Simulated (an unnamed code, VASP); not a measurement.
Mg4Ge3N: VASP beside the unnamed code

Contents of INCAR:

```
PREC     = Accurate       # precision mode
ENCUT    = 600            # plane-wave cutoff, eV
EDIFF    = 1E-6           # SCF threshold, eV
ISMEAR   = 0              # smearing method
SIGMA    = 0.1            # smearing width, eV
LREAL    = False          # projectors in reciprocal space
LASPH    = True           # aspherical terms in the spheres
NELM     = 60             # most SCF steps
ALGO     = Normal         # electronic algorithm
ISIF     = 3              # what is computed and relaxed
LWAVE    = False          # write WAVECAR
LCHARG   = False          # write CHGCAR
GGA      = PE             # functional
IBRION   = 2              # ionic algorithm
NSW      = 100            # ionic steps
EDIFFG   = -0.01          # ionic threshold
```

File KPOINTS:

```
Automatic mesh
0
Gamma
  12 12 2
```

Contents of POSCAR:

```
Mg4Ge3N
1.0
    3.1893112922      0.0000000000      0.0000000000
   -1.5946556461      2.7620245997      0.0000000000
    0.0000000000      0.0000000000     16.0067198939
Mg Ge N
4 3 1
Direct
    0.0000000000      0.0000000000      0.0750899159
    0.0000000000      0.0000000000      0.6353328249
    0.0000000000      0.0000000000      0.3646671751
    0.0000000000      0.0000000000      0.9249100841
    0.6666666667      0.3333333333      0.5000000000
    0.3333333333      0.6666666667      0.2258949585
    0.3333333333      0.6666666667      0.7741050415
    0.6666666667      0.3333333333      0.0000000000
```

Input for the unnamed code:

```yaml
crystal:
  lattice:
    - [3.1893112922, 0.0, 0.0]
    - [-1.5946556461, 2.7620245997, 0.0]
    - [0.0, 0.0, 16.0067198939]
  atoms:
    - { symbol: Mg, position: [0.0, 0.0, 0.0750899159] }
    - { symbol: Mg, position: [0.0, 0.0, 0.6353328249] }
    - { symbol: Mg, position: [0.0, 0.0, 0.3646671751] }
    - { symbol: Mg, position: [0.0, 0.0, 0.9249100841] }
    - { symbol: Ge, position: [0.6666666667, 0.3333333333, 0.5] }
    - { symbol: Ge, position: [0.3333333333, 0.6666666667, 0.2258949585] }
    - { symbol: Ge, position: [0.3333333333, 0.6666666667, 0.7741050415] }
    - { symbol: "N", position: [0.6666666667, 0.3333333333, 0.0] }
basis:
  ecutwfc: 420
kpoints:
  mp_grid: { grid: [12, 12, 2] }
hamiltonian:
  xc: pbe
scf:
  occupations: { method: gaussian, width: 0.1 }
output:
  forces: true
  stress: true
  eigenvalues: true
relax:
  adjacent_minimum: "off"
  f_tol: 0.01
  max_steps: 80
  cell: { stress_tol: 0.05 }
```

Change from the starting cell: species swapped into the Mn4Te3Se type (P-6m2, No. 187).

Alike in both runs: task relaxation of cell and atoms; functional PBE; k mesh 12 × 12 × 2; occupations gaussian, width 0.1 eV; no spin polarisation.

|  | VASP | unnamed code |
| --- | --- | --- |
| version | VASP 6.6.1 | unnamed code |
| potentials or method | VASP PAW PBE potentials, release 64 (Mg, Ge_d, N) | scalar-relativistic, plane waves, PAW |
| plane-wave cutoff (eV) | 600 | 420 |
| valence electrons in the cell | 55 | 87 |

VASP gave:

```
gap on the k mesh at the Fermi level, each at its own relaxed structure (eV)  : none
relaxed volume (Å³/atom)                                                      : 17.19
relaxed length of the cell vector where the two differ most in proportion (Å) : 15.941
```

Problem. Estimate the unnamed code's values.

Solution. gap on the k mesh at the Fermi level, each at its own relaxed structure (eV): none; relaxed volume (Å³/atom): 17.25; relaxed length of the cell vector where the two differ most in proportion (Å): 15.966.

A gap of «none» marks a metal or a gap that the smearing closes. VASP's potentials hold 55 valence electrons a cell and the unnamed code's 87, so a difference there can come from the potentials and not from the codes.

How long it took:

- unnamed code: 93 s of wall time on 1 thread of an Intel Xeon Platinum 8488C (Sapphire Rapids), started by `dft run input.yaml --threads 1 --pin off --max-ram 2560MiB --backend cpu --events-out ev --progress --plain --runs-dir out`.

Each time is that of a single run on a shared host, so it is rough. The unnamed code's time covers its whole relaxation, of 6 steps. The unnamed code was a development build. These times show the scale of the cost.
